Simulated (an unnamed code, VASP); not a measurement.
## One calculation of Mg2GeN3, two programs

```
CELL_PARAMETERS angstrom
5.10952 -2.95443 0.00000
5.10952 2.95443 0.00000
0.00000 0.00000 4.99297
ATOMIC_POSITIONS crystal
Mg 0.50129 0.16816 0.01945
Mg 0.49871 0.83184 0.51945
Mg 0.16816 0.50129 0.51945
Mg 0.83184 0.49871 0.01945
Ge 0.16252 0.83748 0.00345
Ge 0.83748 0.16252 0.50345
N 0.47144 0.83440 0.08603
N 0.16560 0.52856 0.08603
N 0.13884 0.86116 0.62457
N 0.83440 0.47144 0.58603
N 0.52856 0.16560 0.58603
N 0.86116 0.13884 0.12457
```

Alike in both runs: task relaxation of cell and atoms; functional PBE; k mesh 6 × 6 × 6; occupations gaussian, width 0.1 eV; no spin polarisation.

|  | VASP | unnamed code |
| --- | --- | --- |
| version | VASP 6.6.1 | unnamed code |
| potentials or method | VASP PAW PBE potentials, release 64 (Mg, Ge_d, N) | scalar-relativistic, plane waves, PAW |
| plane-wave cutoff (eV) | 600 | 420 |
| valence electrons in the cell | 66 | 98 |

VASP gave:

| Item | Value |
| --- | --- |
| gap on the k mesh at the Fermi level, each at its own relaxed structure (eV) | none |
| relaxed volume (Å³/atom) | 12.48 |
| relaxed length of the cell vector where the two differ most in proportion (Å) | 4.960 |

**Question.** Which values does the unnamed code return?

**Answer.** gap on the k mesh at the Fermi level, each at its own relaxed structure (eV): none; relaxed volume (Å³/atom): 12.53; relaxed length of the cell vector where the two differ most in proportion (Å): 4.973.

A gap of «none» marks a metal or a gap that the smearing closes. VASP's potentials hold 66 valence electrons a cell and the unnamed code's 98, so a difference there can come from the potentials and not from the codes.

How long it took:

|  | VASP | unnamed code |
| --- | --- | --- |
| wall time | not given | 130 s |
| run on | 1 core | 1 thread |
| processor | Intel Xeon 8259CL | Intel Xeon 6975P-C (Granite Rapids) |
| launch command | `mpirun -np 1 vasp_std > vasp.out` | `dft run input.yaml --threads 1 --pin off --max-ram 2560MiB --backend cpu --events-out ev --progress --plain --runs-dir out` |

Each run was timed once on a host shared with other jobs, which can slow it. The unnamed code's time covers its whole relaxation, of 6 steps. The unnamed code was a development build.
